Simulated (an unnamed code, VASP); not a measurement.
One calculation of Ti, two programs

File INCAR:

```
ALGO = Fast
EDIFF = 1E-6
ENCUT = 520
GGA = PS
ISIF = 2
ISMEAR = 0
LASPH = True
LCHARG = True
LELF = True
LREAL = False
LVHAR = True
LWAVE = False
NBANDS = 45
NELM = 100
PREC = Accurate
SIGMA = 0.15
```

Contents of KPOINTS:

```
k-points
0
Gamma
  19 19 4
```

POSCAR

```
Ti
1.0
    2.0300000000     -2.0300000000      0.0000000000
    2.0300000000      0.0000000000     -2.0300000000
    8.5530127019      8.5530127019      8.5530127019
Ti
6
Direct
    0.6666666667      0.6666666667      0.0790986003
    0.0000000000      0.0000000000      0.8702428325
    0.3333333333      0.3333333333      0.2373274468
    0.6666666667      0.6666666667      0.5537851396
    0.0000000000      0.0000000000      0.3955562932
    0.3333333333      0.3333333333      0.7120139861
```

Input for the unnamed code:

```yaml
crystal:
  lattice:
    - [2.03, -2.03, 0.0]
    - [2.03, 0.0, -2.03]
    - [8.5530127019, 8.5530127019, 8.5530127019]
  atoms:
    - { symbol: Ti, position: [0.6666666667, 0.6666666667, 0.0790986003] }
    - { symbol: Ti, position: [0.0, 0.0, 0.8702428325] }
    - { symbol: Ti, position: [0.3333333333, 0.3333333333, 0.2373274468] }
    - { symbol: Ti, position: [0.6666666667, 0.6666666667, 0.5537851396] }
    - { symbol: Ti, position: [0.0, 0.0, 0.3955562932] }
    - { symbol: Ti, position: [0.3333333333, 0.3333333333, 0.7120139861] }
basis:
  ecutwfc: 420
kpoints:
  mp_grid: { grid: [19, 19, 4] }
hamiltonian:
  xc: pbesol
scf:
  occupations: { method: gaussian, width: 0.15 }
output:
  forces: true
  stress: true
  eigenvalues: true
```

Alike in both runs: task single point; functional PBEsol; k mesh 19 × 19 × 4; occupations gaussian, width 0.15 eV; no spin polarisation.

|  | VASP | unnamed code |
| --- | --- | --- |
| version | VASP 6.6.1 | unnamed code |
| potentials or method | VASP PAW PBE potentials, release 64 (Ti_sv) | scalar-relativistic, plane waves, PAW |
| plane-wave cutoff (eV) | 520 | 420 |
| valence electrons in the cell | 72 | 72 |

The unnamed code gave:

```
gap on the k mesh at the Fermi level (eV)                     : none
pressure (GPa)                                                : -3.5
traceless stress, the component that is largest in VASP (GPa) : -1.45
rms of the force components (eV/Å)                            : 0.248
```

Problem. What did VASP give for the same quantities?

Solution. gap on the k mesh at the Fermi level (eV): none; pressure (GPa): -3.8; traceless stress, the component that is largest in VASP (GPa): -1.44; rms of the force components (eV/Å): 0.244.

VASP's potentials were made for PBE, not for PBEsol. Atom by atom the forces differ by 0.004 eV/Å (rms over components). A gap of «none» marks a metal or a gap that the smearing closes.

Cost of the runs:

- unnamed code: 20 s of wall time on 2 threads of an Arm Neoverse V1, started by `dft run input.yaml --threads 2 --pin off --max-ram 5120MiB --backend cpu --events-out ev --progress --plain --runs-dir out`.

Each time is that of a single run on a host shared with other jobs, which can slow it. A time includes anything else that the run computed. The unnamed code was a development build. These times show the scale of the cost.
